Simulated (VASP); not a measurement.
A run of VASP 6.6.1 is set up as follows.

The input INCAR:

```
PREC = Accurate
ENCUT = 520
EDIFF = 1E-6
ISMEAR = 0
SIGMA = 0.1
LREAL = F
LASPH = T
NELM = 120
ALGO = Normal
ISIF = 2
LWAVE = F
LCHARG = F
GGA = PE
NBANDS = 7
GGA_COMPAT = F
```

The input KPOINTS:

```
regular mesh
0
Gamma
  15 15 4
```

File POSCAR:

```
Mg
1.0
    2.7972656387      0.0000000000      0.0000000000
   -1.3986328194      2.4225031043      0.0000000000
    0.0000000000      0.0000000000     14.3726770000
Mg
1
Direct
    0.6666666700      0.3333333300      0.0000000000
```

Potentials or basis: VASP PAW PBE potentials, release 64 (Mg).

Launch:

```console
$ cat potpaw_PBE.64/Mg/POTCAR > POTCAR
$ mpirun -np 1 vasp_std > vasp.out
```

(1) Predict the band gap on the k mesh.

(2) What does it give for the pressure?

Answers

(1) zero (bands 1 and 2 overlap by 2.54 eV).

(2) 2.3 GPa.

The PBE single point behind this took 51 s of wall time on one MPI rank of AMD EPYC 7R13 (Zen 3). The host was shared, so the time is rough.
